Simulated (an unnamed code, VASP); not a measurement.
# Li2S in VASP and in the unnamed code

```
CELL_PARAMETERS angstrom
0.00000 2.78643 2.78643
2.78643 0.00000 2.78643
2.78643 2.78643 0.00000
ATOMIC_POSITIONS crystal
S 0.00000 0.00000 0.00000
Li 0.75000 0.75000 0.75000
Li 0.25000 0.25000 0.25000
```

Change from the starting cell: volume scaled by 0.94.

Alike in both runs: task single point; functional PBE; k mesh 8 × 8 × 8; occupations fermi-dirac, width 0.05 eV; no spin polarisation.

|  | VASP | unnamed code |
| --- | --- | --- |
| version | VASP 6.6.1 | unnamed code |
| potentials or method | VASP PAW PBE potentials, release 64 (S, Li_sv), cutoff 750 eV | all-electron LAPW, scalar-relativistic |

```tsv
	VASP	unnamed code	unnamed code less VASP
gap on the k mesh at the Fermi level (eV)	3.34	3.34	+0.001
least direct gap on the mesh (eV)	4.62	4.61	-0.005
pressure (GPa)	3.2	3.3	+0.13
```

The unnamed code ran all-electron here, and VASP with PAW potentials.

Cost of the runs:

|  | VASP | unnamed code |
| --- | --- | --- |
| wall time | not given | 1.6 s |
| run on | 1 core | 2 threads |
| processor | AMD EPYC 7R43 (Zen 3) | Arm Neoverse V1 |
| launch command | `mpirun -np 1 vasp_std > vasp.out` | `dft run input.yaml --threads 2 --pin off --max-ram 6144MiB --backend cpu --events-out ev --progress --plain --runs-dir out` |

Each time is that of a single run on a shared host, so it is rough. A time includes anything else that the run computed. The unnamed code was a development build. These times show the scale of the cost.
